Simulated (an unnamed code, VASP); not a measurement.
## Two plane-wave programs on KTaO3

```
CELL_PARAMETERS angstrom
4.02440 0.00000 0.00000
0.00000 4.02440 0.00000
0.00000 0.00000 4.02440
ATOMIC_POSITIONS crystal
K 0.00000 0.00000 0.00000
Ta 0.50000 0.50000 0.50000
O 0.00000 0.50000 0.50000
O 0.50000 0.50000 0.00000
O 0.50000 0.00000 0.50000
```

Alike in both runs: task single point; functional PBE; k mesh 8 × 8 × 8; occupations gaussian, width 0.05 eV; non-collinear spin, spin-orbit coupling.

```csv
,VASP,unnamed code
version,VASP 6.6.1,unnamed code
potentials or method,"VASP PAW PBE potentials, release 64 (K_sv, Ta_sv_GW, O)","plane waves, PAW"
plane-wave cutoff (eV),700,420
valence electrons in the cell,40,40
```

The unnamed code gave:

```
pressure (GPa) : -0.2
```

Problem. Which values does VASP return?

Solution. Pressure (GPa): 0.1.

Run times:

- unnamed code: 9.4 s of wall time on 4 threads of an Arm Neoverse V2, started by `dft run input.yaml --threads 4 --pin off --max-ram 7168MiB --backend cpu --events-out ev --progress --plain --runs-dir out`.

Each run was timed once on a shared host, so it is rough. A time includes anything else that the run computed. The unnamed code was a development build. These times show the scale of the cost.
